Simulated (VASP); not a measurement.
Here is a VASP 6.6.1 calculation.

INCAR

```
SYSTEM = MgSnN
PREC     = Accurate       ! precision mode
ENCUT    = 600            ! plane-wave cutoff, eV
EDIFF    = 1E-7           ! SCF threshold, eV
ISMEAR   = 0              ! smearing method
SIGMA    = 0.1            ! smearing width, eV
LREAL    = .FALSE.        ! projectors in reciprocal space
LASPH    = .TRUE.         ! aspherical terms in the spheres
NELM     = 120            ! most SCF steps
ALGO     = Normal         ! electronic algorithm
ISIF     = 3              ! what is computed and relaxed
LWAVE    = .FALSE.        ! write WAVECAR
LCHARG   = .FALSE.        ! write CHGCAR
GGA      = PE             ! functional
IBRION   = 2              ! ionic algorithm
NSW      = 100            ! ionic steps
EDIFFG   = -0.01          ! ionic threshold
GGA_COMPAT= .FALSE.      
NELMIN   = 4
```

File KPOINTS:

```
Automatic mesh
0
G
  18 18 10
  0 0 0
```

File POSCAR:

```
MgSnN
1.0
    3.5505822690      0.0000000000      0.0000000000
   -1.7752911345      3.0748944432      0.0000000000
    0.0000000000      0.0000000000      4.8282787049
Mg Sn N
1 1 1
Direct
    0.0000000000      0.0000000000      0.5000000000
    0.6666666667      0.3333333333      0.0000000000
    0.6666666667      0.3333333333      0.5000000000
```

Potentials or basis: VASP PAW PBE potentials, release 64 (Mg, Sn_d, N).

Launch:

```sh
$ cat potpaw_PBE.64/Mg/POTCAR potpaw_PBE.64/Sn_d/POTCAR potpaw_PBE.64/N/POTCAR > POTCAR
$ mpirun -np 1 vasp_std > vasp.out
```

(1) Predict the relaxed volume.

(2) Predict the space group after relaxing (to 0.1 Å).

(3) What does it give for the relaxed cell?

Results:

(1) 17.50 Å³/atom.

(2) P-6m2 (No. 187).

(3) a = 3.547 Å, b = 3.547 Å, c = 4.819 Å, α = 90.00°, β = 90.00°, γ = 120.00°.

The PBE cell relaxation behind this (3 atoms in its input) needed 7.9 min of wall time on one MPI rank of Intel Xeon 8259CL. The host was shared with other jobs.
